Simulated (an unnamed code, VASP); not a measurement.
**One calculation of Ta4O, two programs**

```
Ta O
1.0
     3.21094    0.00000    0.00000
     0.00000    3.21094    0.00000
     0.00000    0.00000    7.34198
Ta O
4 1
Direct
  0.00000 0.00000 0.50000
  0.50000 0.50000 0.78278
  0.50000 0.50000 0.21722
  0.00000 0.00000 0.00000
  0.50000 0.50000 0.50000
```

Alike in both runs: functional PBEsol; k mesh 12 × 12 × 6; occupations gaussian, width 0.1 eV; no spin polarisation.

The unnamed code relaxed the structure, and its values are those at the end. VASP's run is a single point on that final structure, the one shown.

|  | VASP | unnamed code |
| --- | --- | --- |
| version | VASP 6.6.1 | unnamed code |
| potentials or method | VASP PAW PBE potentials, release 64 (Ta_pv, O) | scalar-relativistic, plane waves, PAW |
| plane-wave cutoff (eV) | 520 | 420 |
| valence electrons in the cell | 50 | 58 |

The unnamed code gave:

- gap on the k mesh at the Fermi level (eV): none
- pressure (GPa): 0.0
- rms of the force components (eV/Å): 0.000

Problem. Which values does VASP return?

Solution. gap on the k mesh at the Fermi level (eV): none; pressure (GPa): 0.4; rms of the force components (eV/Å): 0.014.

VASP's potentials were made for PBE, not for PBEsol. A gap of «none» marks a metal or a gap that the smearing closes. VASP's potentials hold 50 valence electrons a cell and the unnamed code's 58, so a difference there can come from the potentials and not from the codes.

Spin-orbit coupling is off throughout.

Cost of the runs:

|  | unnamed code | VASP |
| --- | --- | --- |
| wall time | 14 s | not given |
| run on | 2 threads | 1 core |
| processor | AMD EPYC 9R45 (Zen 5) | Intel Xeon 8259CL |
| launch command | `dft run input.yaml --threads 2 --pin off --max-ram 5120MiB --backend cpu --events-out ev --progress --plain --runs-dir out` | `mpirun -np 1 vasp_std > vasp.out` |

Each run was timed once on a shared host, so it is rough. The unnamed code's time covers its whole relaxation, of 6 steps. The unnamed code was a development build. These times show the scale of the cost.
